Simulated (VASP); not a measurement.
Here is a VASP 6.6.1 calculation.

The input INCAR:

```
SYSTEM = NbTe4Mo
PREC = Accurate
ENCUT = 590
EDIFF = 1E-7
ISMEAR = 0
SIGMA = 0.1
LREAL = .False.
LASPH = .True.
NELM = 300
ALGO = All
ISIF = 3
LWAVE = .False.
LCHARG = .False.
GGA = PE
IBRION = 2
NSW = 90
EDIFFG = -0.04
GGA_COMPAT = .False.
NELMIN = 4
ISEARCH = 1
KPAR = 4
```

File KPOINTS:

```
Automatic mesh
0
Gamma
  6 6 1
  0 0 0
```

File POSCAR:

```
NbTe4Mo
1.0
    2.7246194800      0.0000000000      0.0000000000
   -1.3623097400      2.3595896900      0.0000000000
    0.0000000000      0.0000000000     26.8220595700
Nb Te Mo
1 4 1
Direct
    0.0000000000      0.0000000000      0.0000000000
    0.3333333300      0.6666666700      0.4489277300
    0.3333333300      0.6666666700      0.9489277300
    0.3333333300      0.6666666700      0.0510722700
    0.3333333300      0.6666666700      0.5510722700
    0.0000000000      0.0000000000      0.5000000000
```

Potentials or basis: VASP PAW PBE potentials, release 64 (Nb_sv, Te, Mo_sv).

Run with:

```sh
$ cat potpaw_PBE.64/Nb_sv/POTCAR potpaw_PBE.64/Te/POTCAR potpaw_PBE.64/Mo_sv/POTCAR > POTCAR
$ mpirun -np 4 vasp_std > vasp.out
```

Problem. Estimate the relaxed cell.

Solution. a = 3.606 Å, b = 3.606 Å, c = 22.752 Å, α = 90.00°, β = 90.00°, γ = 120.00°.

Problem. Predict the band gap on the k mesh.

Solution. Zero (an odd number of electrons rules out a gap without spin polarisation).

Problem. Predict the space group after relaxing (to 0.1 Å).

Solution. P-6m2 (No. 187).

Forces in eV/Å, atoms in the order of the input:
```
Nb   0.000  0.000  0.000
Te   0.000  0.000  0.030
Te   0.000  0.000 -0.010
Te   0.000  0.000  0.010
Te   0.000  0.000 -0.030
Mo   0.000  0.000  0.000
```

Caveat: the k points lie up to 0.34 Å⁻¹ apart in the final cell, too coarse for converged energies and pressures of a metal; there is no dipole correction, which matters where the two faces differ; the relaxation moved the vacuum too, so the length across it says nothing of the material; spin-orbit coupling is left out, which moves the levels of the heavy elements; an odd number of electrons without spin polarisation forces a metal; a magnetic or distorted state may lie lower.

Timing: the PBE cell relaxation behind this (6 atoms in its input) took 48 min (wall time) on 4 MPI ranks of AMD EPYC 9R45 (Zen 5). The host was shared with other jobs, which can slow a run.
